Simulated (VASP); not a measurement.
A run of VASP 6.6.1:

The input INCAR:

```
SYSTEM = Li15ZrCl16
ALGO     = Normal         ! electronic algorithm
EDIFF    = 1E-6           ! SCF threshold, eV
ENCUT    = 650            ! plane-wave cutoff, eV
GGA      = PS             ! functional
GGA_COMPAT= .False.      
ISIF     = 2              ! what is computed and relaxed
ISMEAR   = -1             ! smearing method
ISYM     = 0            
LASPH    = .True.         ! aspherical terms in the spheres
LCHARG   = .False.        ! write CHGCAR
LREAL    = Auto         
LWAVE    = .False.        ! write WAVECAR
NBANDS   = 207            ! bands
NELM     = 120            ! most SCF steps
PREC     = Accurate       ! precision mode
SIGMA    = 0.05           ! smearing width, eV
```

File KPOINTS:

```
Automatic mesh
0
Gamma
  1 1 1
  0.25 0.25 0.25
```

File POSCAR:

```
Li15ZrCl16
1.0
   10.1327090000      0.0000000000      0.0000000000
    0.0000000000     10.1327090000      0.0000000000
    0.0000000000      0.0000000000     10.1327090000
Cl Li Zr
32 30 2
Direct
    0.2495820000      0.9985890000      0.0005490000
    0.2517600000      0.0036900000      0.5006840000
    0.2495540000      0.5006220000      0.0004490000
    0.2328290000      0.5173330000      0.5003610000
    0.7503420000      0.9998010000      0.0003370000
    0.7519160000      0.9982400000      0.5003690000
    0.7515630000      0.5005420000      0.0002780000
    0.7464160000      0.4983970000      0.5000490000
    0.9985640000      0.2496650000      0.0004970000
    0.0036700000      0.2517190000      0.5006710000
    0.9998590000      0.7503120000      0.0004180000
    0.9982540000      0.7519300000      0.5004020000
    0.5006150000      0.2494870000      0.0004830000
    0.5172210000      0.2329210000      0.5002840000
    0.5005480000      0.7515540000      0.0002680000
    0.4984400000      0.7464480000      0.5000540000
    0.9999640000      0.9998910000      0.2512750000
    0.9997160000      0.9997370000      0.7497480000
    0.9994600000      0.5000860000      0.2502720000
    0.9990460000      0.4995650000      0.7506850000
    0.5000570000      0.9994930000      0.2502540000
    0.4995310000      0.9991190000      0.7506560000
    0.5050090000      0.5049340000      0.2409210000
    0.5045440000      0.5044630000      0.7589890000
    0.2456730000      0.2457420000      0.2418720000
    0.2450830000      0.2450410000      0.7598990000
    0.2506010000      0.7510670000      0.2501350000
    0.2500790000      0.7506410000      0.7505440000
    0.7510910000      0.2505700000      0.2500270000
    0.7505380000      0.2501440000      0.7504790000
    0.7504120000      0.7504350000      0.2509810000
    0.7501860000      0.7502190000      0.7494630000
    0.9999500000      0.9999490000      0.0004080000
    0.9984000000      0.9984150000      0.5004770000
    0.0016830000      0.5002700000      0.0003470000
    0.9924860000      0.5003530000      0.5005750000
    0.5002270000      0.0016710000      0.0003740000
    0.5003140000      0.9924990000      0.5005920000
    0.4982080000      0.4983430000      0.0003430000
    0.2518490000      0.2519800000      0.0004230000
    0.2500270000      0.7485460000      0.0004180000
    0.2498350000      0.7577510000      0.5002100000
    0.7485160000      0.2500030000      0.0003260000
    0.7575830000      0.2499140000      0.5001630000
    0.7502270000      0.7501740000      0.0003500000
    0.7518480000      0.7518560000      0.5002310000
    0.2503910000      0.9969340000      0.2465730000
    0.2502270000      0.9966640000      0.7545510000
    0.2561510000      0.4945920000      0.2592020000
    0.2556530000      0.4938540000      0.7414770000
    0.7498330000      0.0004230000      0.2496430000
    0.7495290000      0.0003330000      0.7511720000
    0.7534780000      0.4997780000      0.2462420000
    0.7534750000      0.4998120000      0.7541220000
    0.9967680000      0.2504310000      0.2466000000
    0.9965690000      0.2503720000      0.7544880000
    0.0006040000      0.7498580000      0.2496090000
    0.0003540000      0.7497120000      0.7511420000
    0.4946690000      0.2560520000      0.2589760000
    0.4939600000      0.2556220000      0.7416170000
    0.4998320000      0.7534680000      0.2463090000
    0.4996890000      0.7533810000      0.7541050000
    0.4772440000      0.4773220000      0.4997100000
    0.2728130000      0.2729030000      0.5011420000
```

Potentials or basis: VASP PAW PBE potentials, release 64 (Cl, Li_sv, Zr_sv).

Run with:

```sh
$ cat potpaw_PBE.64/Cl/POTCAR potpaw_PBE.64/Li_sv/POTCAR potpaw_PBE.64/Zr_sv/POTCAR > POTCAR
$ mpirun -np 1 vasp_std > vasp.out
```

Hardware: 1 thread of Intel Xeon 8259CL, on a shared host.

**Question.** Estimate the wall time of this run.

**Answer.** Run time: 80 min on 1 thread of Intel Xeon 8259CL (shared host), peak memory 1.6 GiB. Counts: scf iterations 17, k points 4.
